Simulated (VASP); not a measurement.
A run of VASP 6.6.1:

POSCAR

```
BN
1.0
    2.5509450013      0.0000000000      0.0000000000
   -1.2754725006      2.2091831748      0.0000000000
    0.0000000000      0.0000000000      6.8733081719
B N
2 2
Direct
    0.3333333333      0.6666666667      0.2500000000
    0.6666666667      0.3333333333      0.7500000000
    0.3333333333      0.6666666667      0.7500000000
    0.6666666667      0.3333333333      0.2500000000
```

The input INCAR.step1:

```
SYSTEM = BN
ALGO = Normal
EDIFF = 1E-4
ENCUT = 520
GGA = PE
ISMEAR = 0
LASPH = .TRUE.
LCHARG = .FALSE.
LREAL = .FALSE.
LWAVE = .TRUE.
NBANDS = 16
NELM = 80
PREC = Accurate
SIGMA = 0.02
```

INCAR.step2

```
SYSTEM = BN
ALGO = Normal
EDIFF = 1E-6
ENCUT = 520
ISIF = 2
ISMEAR = 0
ISTART = 1
LASPH = .TRUE.
LCHARG = .FALSE.
LMIXTAU = .TRUE.
LREAL = .FALSE.
LWAVE = .FALSE.
METAGGA = R2SCAN
NBANDS = 16
NELM = 80
PREC = Accurate
SIGMA = 0.02
```

Contents of KPOINTS:

```
k-points
0
G
  12 12 4
  0 0 0
```

Potentials or basis: VASP PAW PBE potentials, release 64 (B, N).

Run with:

```sh
$ cat potpaw_PBE.64/B/POTCAR potpaw_PBE.64/N/POTCAR > POTCAR
$ cp INCAR.step1 INCAR
$ mpirun -np 1 vasp_std > vasp.out
$ cp INCAR.step2 INCAR
$ mpirun -np 1 vasp_std > vasp.out
```

Hardware: 1 thread of Intel(R) Xeon(R) 6975P-C (Granite Rapids), on a shared host.

Q: How long does it take, and how much memory?

A: It took 56 s on 1 thread of Intel(R) Xeon(R) 6975P-C (Granite Rapids), with other jobs on the host, peak memory 0.17 GiB. Counts: k points 57.
